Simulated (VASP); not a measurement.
# PtSe2 in VASP: single point with revPBE+D3(BJ)

Aim: the single point of PtSe2 with revPBE+D3(BJ).

All numbers are computed with VASP 6.6.1; they aren't measurements. Logs are shortened: lines on timing, memory, paths and dates and some standing lists are left out, and cuts for length are marked.

## Step 1: The cell of the first run

The cell holds a slab with vacuum, 9 atoms: a = 6.404 Å, b = 6.404 Å, c = 20.820 Å, α = 90.00°, β = 90.00°, γ = 120.00°.

## Step 2: Single point, revPBE+D3(BJ)

The input, INCAR:

```
PREC     = Accurate       # precision mode
ENCUT    = 400            # plane-wave cutoff, eV
EDIFF    = 1E-6           # SCF threshold, eV
ISMEAR   = 0              # smearing method
SIGMA    = 0.04           # smearing width, eV
LREAL    = F              # projectors in reciprocal space
LASPH    = T              # aspherical terms in the spheres
NELM     = 120            # most SCF steps
ALGO     = Normal         # electronic algorithm
ISIF     = 2              # what is computed and relaxed
LWAVE    = F              # write WAVECAR
LCHARG   = T              # write CHGCAR
LDIPOL   = T            
IDIPOL   = 3            
DIPOL    = 0.5 0.5 0.423
GGA      = RE             # functional
IVDW     = 12             # dispersion correction
LELF     = T              # ELF
LVHAR    = T            
LVACPOTAV= T            
NBANDS   = 43             # bands
GGA_COMPAT= F            
NELMDL   = -8
```

The input, KPOINTS:

```
regular mesh
0
Gamma
  6 6 1
```

The input, POSCAR:

```
PtSe2
1.0
    5.5457270637      3.2018270131      0.0000000000
   -5.5457270637      3.2018270131      0.0000000000
    0.0000000000      0.0000000000     20.8200000000
Se Pt
6 3
Direct
    0.3333330000      0.3333330000      0.3590587156
    0.6716273126      1.0047239408      0.3590649563
    0.0001749739      0.6716247690      0.3590656670
    0.3375674961      1.0012519595      0.4866803532
    0.6639059919      0.6673688257      0.4866763833
    0.0036379637      0.3410217815      0.4866901381
    0.0017189673      0.0032342403      0.4244431892
    0.3350242080      0.6698721590      0.4219561141
    0.6683701573      0.3365377414      0.4230228060
```

Potentials or basis: VASP PAW PBE potentials, release 64 (Se, Pt).

Run with:

```bash
$ cat potpaw_PBE.64/Se/POTCAR potpaw_PBE.64/Pt/POTCAR > POTCAR
$ mpirun -np 1 vasp_std > vasp.out
```

OUTCAR:

```text
PREC = Accurate
   ENCUT = 400
   EDIFF = 1E-6
   ISMEAR = 0
   LREAL = F
   LASPH = T
   NELM = 120
   ISIF = 2
   GGA = RE
   IVDW = 12
   NELMDL = -8
 IVDW          = 12

 ion  position               nearest neighbor table
   1  0.333  0.333  0.359-   9 2.52   8 2.52   7 2.52
   2  0.672  0.005  0.359-   9 2.52   8 2.52   7 2.52
   3  0.000  0.672  0.359-   9 2.52   8 2.52   7 2.52
   4  0.338  0.001  0.487-   8 2.51   9 2.51   7 2.52
   5  0.664  0.667  0.487-   8 2.51   9 2.51   7 2.52
   6  0.004  0.341  0.487-   8 2.51   9 2.51   7 2.52
   7  0.002  0.003  0.424-   5 2.52   4 2.52   6 2.52   3 2.52   2 2.52   1 2.52
   8  0.335  0.670  0.422-   4 2.51   5 2.51   6 2.51   1 2.52   3 2.52   2 2.52
   9  0.668  0.337  0.423-   4 2.51   6 2.51   5 2.51   2 2.52   3 2.52   1 2.52

  LATTYP: Found a hexagonal cell.
 ALAT       =     6.4036540262
 C/A-ratio  =     3.2512687155

  Lattice vectors:

 A1 = (   5.5457270637,   3.2018270131,   0.0000000000)
 A2 = (  -5.5457270637,   3.2018270131,   0.0000000000)
 A3 = (   0.0000000000,   0.0000000000,  20.8200000000)

Analysis of symmetry for initial positions (statically):
=====================================================================
 Subroutine PRICEL returns:
 Original cell was already a primitive cell.

 Routine SETGRP: Setting up the symmetry group for a
 hexagonal supercell.

 Subroutine GETGRP returns: Found  1 space group operations
 (whereof  1 operations were pure point group operations)
 out of a pool of 24 trial point group operations.

The static configuration has the point symmetry C_1 .

Analysis of symmetry for dynamics (positions and initial velocities):
=====================================================================
 Subroutine PRICEL returns:
 Original cell was already a primitive cell.

 Routine SETGRP: Setting up the symmetry group for a
 hexagonal supercell.

 Subroutine GETGRP returns: Found  1 space group operations
 (whereof  1 operations were pure point group operations)
 out of a pool of 24 trial point group operations.

The dynamic configuration has the point symmetry C_1 .

 Subroutine INISYM returns: Found  1 space group operations
 (whereof  1 operations are pure point group operations),
 and found     1 'primitive' translations

----------------------------------------------------------------------------------------

                                     Primitive cell

  volume of cell :     739.3789

  direct lattice vectors                    reciprocal lattice vectors
     5.545727064  3.201827013  0.000000000     0.090159504  0.156160841  0.000000000
    -5.545727064  3.201827013  0.000000000    -0.090159504  0.156160841  0.000000000
     0.000000000  0.000000000 20.820000000     0.000000000  0.000000000  0.048030740

  length of vectors
     6.403654026  6.403654026 20.820000000     0.180319008  0.180319008  0.048030740

  position of ions in fractional coordinates (direct lattice)
     0.333333000  0.333333000  0.359058716
     0.671627313  0.004723941  0.359064956
     0.000174974  0.671624769  0.359065667
     0.337567496  0.001251960  0.486680353
     0.663905992  0.667368826  0.486676383
     0.003637964  0.341021781  0.486690138
     0.001718967  0.003234240  0.424443189
     0.335024208  0.669872159  0.421956114
     0.668370157  0.336537741  0.423022806

  ion indices of the primitive-cell ions
   primitive index   ion index
                 1           1
                 2           2
                 3           3
                 4           4
                 5           5
                 6           6
                 7           7
                 8           8
                 9           9

----------------------------------------------------------------------------------------

 KPOINTS: regular mesh

Automatic generation of k-mesh.
 Grid dimensions read from file:
 generate k-points for:    6    6    1

 Generating k-lattice:

  Cartesian coordinates                     Fractional coordinates (reciprocal lattice)
     0.015026584  0.026026807  0.000000000     0.166666667 -0.000000000  0.000000000
    -0.015026584  0.026026807  0.000000000    -0.000000000  0.166666667  0.000000000
     0.000000000  0.000000000  0.048030740     0.000000000  0.000000000  1.000000000

  Length of vectors
     0.030053168  0.030053168  0.048030740

  Shift w.r.t. Gamma in fractional coordinates (k-lattice)
     0.000000000  0.000000000  0.000000000

 Subroutine IBZKPT returns following result:
 ===========================================

 Found     20 irreducible k-points:

 Following reciprocal coordinates:
            Coordinates               Weight
  0.000000  0.000000  0.000000      1.000000
  0.166667  0.000000  0.000000      2.000000
  0.000000  0.166667  0.000000      2.000000
 -0.166667  0.166667  0.000000      2.000000
  0.333333  0.000000  0.000000      2.000000
  0.000000  0.333333  0.000000      2.000000
[... 12 lines left out ...]
  0.500000 -0.166667  0.000000      2.000000
  0.333333  0.333333  0.000000      2.000000
   k-points           NKPTS =     20   k-points in BZ     NKDIM =     20   number of bands    NBANDS=     43
   number of dos      NEDOS =    301   number of ions     NIONS =      9
   total plane-waves  NPLWV = 246960
   dimension x,y,z NGX =    42 NGY =   42 NGZ =  140
   dimension x,y,z NGXF=    84 NGYF=   84 NGZF=  280
   ions per type =               6   3
   NGX,Y,Z   is equivalent  to a cutoff of  10.90, 10.90, 11.18 a.u.
   NGXF,Y,Z  is equivalent  to a cutoff of  21.81, 21.81, 22.36 a.u.
 SYSTEM =  unknown system
   PREC   = accura    normal or accurate (medium, high low for compatibility)
   ISTART =      0    job   : 0-new  1-cont  2-samecut
   ICHARG =      2    charge: 1-file 2-atom 10-const
   ISPIN  =      1    spin polarized calculation?
   LNONCOLLINEAR =      F non collinear calculations
   LSORBIT =      F    spin-orbit coupling
   LASPH  =      T    aspherical Exc in radial PAW
   ENCUT  =  400.0 eV  29.40 Ry    5.42 a.u.  10.44 10.44 33.95*2*pi/ulx,y,z
   NELM   =    120;   NELMIN=  2; NELMDL= -8     # of ELM steps
   EDIFF  = 0.1E-05   stopping-criterion for ELM
   LREAL  =      F    real-space projection
   EDIFFG = 0.1E-04   stopping-criterion for IOM
   NSW    =      0    number of steps for IOM
   IBRION =     -1    ionic relax: 0-MD 1-quasi-New 2-CG
   NFREE  =      0    steps in history (QN), initial steepest desc. (CG)
   ISIF   =      2    stress and relaxation
   ISYM   =      2    0-nonsym 1-usesym 2-fastsym
   POTIM  = 0.5000    time-step for ionic-motion
   TEBEG  =    0.0;   TEEND  =   0.0 temperature during run
   PSTRESS=    0.0 pullay stress
   NELECT =      66.0000    total number of electrons
   NUPDOWN=      -1.0000    fix difference up-down
   EMIN   =  10.00;   EMAX   =-10.00  energy-range for DOS
   EFERMI =   0.00;   METHOD = LEGACY
   ISMEAR =     0;   SIGMA  =   0.04  broadening in eV -4-tet -1-fermi 0-gaus
   EFERMI_NEDOS =   21; number of points for ismear=-14 and -15
   IALGO  =     38    algorithm
   IMIX   =      4    mixing-type and parameters
     AMIX     =   0.40;   BMIX     =  1.00
     AMIX_MAG =   1.60;   BMIX_MAG =  1.00
  volume/ion in A,a.u.               =      82.15       554.40
  Fermi-wavevector in a.u.,A,eV,Ry     =   0.731645  1.382609  7.283260  0.535305
  Thomas-Fermi vector in A             =   1.823913
   LORBIT       =      0    0 simple, 1 ext, 2 COOP (PROOUT), +10 PAW based schemes
   GGA     = RE    functional components
   LHFCALC =     F    Hartree Fock is set to
   AEXX    =    0.0000 exact exchange contribution
   IVDW    =    12    specifies the selected vdW correction
   LEPSILON=     F    determine dielectric tensor
   LRPA    =     F    only Hartree local field effects (RPA)
 non-spin polarized calculation
 Gauss-broadening in eV      SIGMA  =   0.04
  energy-cutoff  :      400.00
  volume of cell :      739.38
 maximum number of plane-waves:     13531
 NGX is ok and might be reduce to    42
   NGX = 21   NGY = 21   NGZ = 67

 dipolmoment           0.000000      0.000000      0.000514 electrons x Angstroem

 number of electron      66.0000005 magnetization

 dipolmoment           0.000000      0.000000     -0.000071 electrons x Angstroem

 Free energy of the ion-electron system (eV)
  ---------------------------------------------------
  ext. energy  EPLUGINS =         0.00000000
  ---------------------------------------------------
  free energy    TOTEN  =       -39.73590523 eV

  energy without entropy =      -39.73590523  energy(sigma->0) =      -39.73590523

 E-fermi :  -2.5936     XC(G=0):  -3.3129

 val. band max:       -2.8193338801   @ k =   0.0000   0.0000   0.0000
 cond. band min:      -1.3601932901   @ k =   0.3333   0.1667   0.0000
 fundamental gap:      1.4591405900
 Fermi energy:        -2.5936103571

 k-point     1 :       0.0000    0.0000    0.0000
  band No.  band energies     occupation
      1     -16.8781      2.00000
      2     -15.2135      2.00000
      3     -15.2133      2.00000
      4     -15.1891      2.00000
      5     -15.1889      2.00000
      6     -15.1144      2.00000
[... 35 lines left out ...]
     42       2.7249      0.00000
     43       2.7835      0.00000

 k-point     2 :       0.1667    0.0000    0.0000
  band No.  band energies     occupation
      1     -16.7774      2.00000
      2     -15.3135      2.00000
      3     -15.2658      2.00000
      4     -15.2016      2.00000
      5     -15.1900      2.00000
      6     -15.1177      2.00000
[... 35 lines left out ...]
     42       2.9328      0.00000
     43       3.0044      0.00000

 k-point     3 :       0.0000    0.1667    0.0000
  band No.  band energies     occupation
      1     -16.7774      2.00000
      2     -15.3135      2.00000
      3     -15.2658      2.00000
      4     -15.2016      2.00000
      5     -15.1900      2.00000
      6     -15.1177      2.00000
[... 735 lines left out ...]
      6     -15.1419      2.00000
[... 35 lines left out ...]
     42       2.8236      0.00000
     43       3.0192      0.00000

 k-point    20 :       0.3333    0.3333    0.0000
  band No.  band energies     occupation
      1     -15.8871      2.00000
      2     -15.8807      2.00000
      3     -15.8711      2.00000
      4     -15.1643      2.00000
      5     -15.1610      2.00000
      6     -15.1601      2.00000
[... 35 lines left out ...]
     42       2.2079      0.00000
     43       3.5800      0.00000

------------------------ aborting loop because EDIFF is reached ----------------------------------------

 Edisp (eV)   -5.42356

 E8    (eV) :    -3.9096

  FORCE on cell =-STRESS in cart. coord.  units (eV):
  Direction    XX          YY          ZZ          XY          YZ          ZX
  --------------------------------------------------------------------------------------
  -------------------------------------------------------------------------------------
  Total      -0.20470    -0.20730     0.46044    -0.00051     0.00228    -0.00096
  in kB      -0.44358    -0.44920     0.99773    -0.00110     0.00495    -0.00207
  external pressure =        0.03 kB  Pullay stress =        0.00 kB

 VOLUME and BASIS-vectors are now :
 -----------------------------------------------------------------------------
  energy-cutoff  :      400.00
  volume of cell :      739.38
      direct lattice vectors                 reciprocal lattice vectors
     5.545727064  3.201827013  0.000000000     0.090159504  0.156160841  0.000000000
    -5.545727064  3.201827013  0.000000000    -0.090159504  0.156160841  0.000000000
     0.000000000  0.000000000 20.820000000     0.000000000  0.000000000  0.048030740

 POSITION                                       TOTAL-FORCE (eV/Angst)
 -----------------------------------------------------------------------------------
      0.00000      2.13455      7.47560        -0.007432     -0.003579     -0.022764
      3.69846      2.16556      7.47573         0.005104     -0.005700     -0.023635
     -3.72368      2.15099      7.47575         0.002837      0.008073     -0.023728
      1.86511      1.08484     10.13268        -0.091760     -0.006123      0.116939
     -0.01920      4.26251     10.13260         0.039834      0.081473      0.117124
     -1.87104      1.10354     10.13289         0.051758     -0.074927      0.115454
     -0.00840      0.01586      8.83691         0.000334     -0.000684     -0.196378
     -1.85698      3.21750      8.78513         0.000297      0.000835     -0.008447
      1.84025      3.21754      8.80733        -0.000972      0.000633     -0.074566
 -----------------------------------------------------------------------------------
    total drift:                                0.000228     -0.000495     -0.001123

  FREE ENERGIE OF THE ION-ELECTRON SYSTEM (eV)
  ---------------------------------------------------
  free  energy   TOTEN  =       -45.1594663456 eV

  energy  without entropy=      -45.1594663456  energy(sigma->0) =      -45.15946635

 vacuum level on the upper side and lower side of the slab         2.729         2.729
```

Run time: 7.3 min. Hardware: 1 thread of AMD EPYC 9R45 (Zen 5), shared host; peak memory 0.69 GiB.

Results:

| Item | Value |
| --- | --- |
| Free energy | -45.1595 eV |
| Largest force | 0.196 eV/Å |
| Band gap on the k mesh | 1.46 eV |
| Dispersion energy per atom | -0.603 eV |

Forces on the atoms (eV/Å):
```
Se  -0.007 -0.004 -0.023
Se   0.005 -0.006 -0.024
Se   0.003  0.008 -0.024
Se  -0.092 -0.006  0.117
Se   0.040  0.081  0.117
Se   0.052 -0.075  0.115
Pt   0.000 -0.001 -0.196
Pt   0.000  0.001 -0.008
Pt  -0.001  0.001 -0.075
```

Levels at points of the mesh, in eV from the valence-band top:
```csv
k point,band 30,band 31,band 32,band 33,band 34,band 35,band 36,band 37
"(0.00, 0.00, 0.00)",-0.99,-0.69,0.00,0.00,1.76,1.76,1.79,1.79
"(0.50, 0.00, 0.00)",-0.72,-0.72,-0.12,-0.11,1.72,1.74,1.86,1.87
"(0.00, 0.50, 0.00)",-0.72,-0.72,-0.12,-0.11,1.72,1.74,1.86,1.87
"(0.50, 0.50, 0.00)",-0.72,-0.72,-0.12,-0.11,1.72,1.74,1.86,1.87
```

Caveat: the PAW data sets were made with another functional, which shifts forces and pressure a little; spin-orbit coupling is left out, which moves the levels of the heavy elements.
